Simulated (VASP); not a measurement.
A run of VASP 6.6.1:

INCAR

```
PREC = Accurate
ENCUT = 500
EDIFF = 1E-6
ISMEAR = 0
SIGMA = 0.1
LREAL = F
LASPH = T
NELM = 120
ALGO = Normal
ISIF = 2
LWAVE = F
LCHARG = F
GGA = PE
NBANDS = 16
GGA_COMPAT = F
```

Contents of KPOINTS:

```
Automatic mesh
0
Gamma
  4 4 4
```

The input POSCAR:

```
K2H
1.0
    0.0000000000      3.3269056100      3.3269056100
    3.3269056100      0.0000000000      3.3269056100
    3.3269056100      3.3269056100      0.0000000000
K H
2 1
Direct
    0.2500000000      0.2500000000      0.2500000000
    0.7500000000      0.7500000000      0.7500000000
    0.0000000000      0.0000000000      0.0000000000
```

Potentials or basis: VASP PAW PBE potentials, release 64 (K_sv, H).

Command:

```bash
$ cat potpaw_PBE.64/K_sv/POTCAR potpaw_PBE.64/H/POTCAR > POTCAR
$ mpirun -np 1 vasp_std > vasp.out
```

Hardware: 1 thread of Intel(R) Xeon(R) Processor (Emerald Rapids) (shared host).

Q: Estimate the wall time of this run.

A: Run time: 8.9 s on 1 thread of Intel(R) Xeon(R) Processor (Emerald Rapids), on a shared host, peak memory 0.2 GiB. Counts: scf iterations 13, k points 8.
